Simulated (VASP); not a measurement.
Runs of VASP 6.6.1 on CaSe. The structure is that of space group Fm-3m (No. 225), or close to it. The cells are those of the table. 

| level | cell | smearing | gap on the mesh (eV) | pressure (GPa) |
| --- | --- | --- | --- | --- |
| r2SCAN | a = 4.183, b = 4.183, c = 4.155 Å, angles 60.2, 60.2, 59.6°, 2 atoms | gaussian 0.01 eV | 2.47 | (c) |
| r2SCAN | a = 4.176, b = 4.176, c = 4.134 Å, angles 60.3, 60.3, 59.3°, 2 atoms | gaussian 0.01 eV | 2.45 | 1.7 |
| r2SCAN | a = 4.228, b = 4.228, c = 4.197 Å, angles 60.2, 60.2, 59.5°, 2 atoms | gaussian 0.01 eV | 2.55 | (a) |
| r2SCAN | a = 4.181 Å, angles 62.3°, 2 atoms | gaussian 0.01 eV | 2.41 | -1.6 |
| PBE | a = 4.181 Å, angles 62.3°, 2 atoms | fermi-dirac 0.02 eV | (b) | -1.1 |

Alike in all rows: task single point; potentials or basis VASP PAW PBE potentials, release 64 (Ca_sv, Se); no spin polarisation; k mesh 8 × 8 × 8; cutoff (eV) 520.

Problem. Fill in the values left out.

Solution. (a) -0.5; (b) 1.95; (c) 1.2.

Caveats: the PAW data sets were made with another functional, which shifts forces and pressure a little (at least some runs).

A k mesh can miss the band edges, and the runs leave out spin-orbit coupling on Se.

Wall times with 2 atoms in the input: PBE single point, 54 s; r2SCAN single point (4 runs), 2.8 to 4.2 min each. They ran on one MPI rank of virtual AMD Turin. Launch command: `mpirun -np 1 vasp_std > vasp.out`. Each time covers all that its run computed. The hosts were shared, so the times are rough.
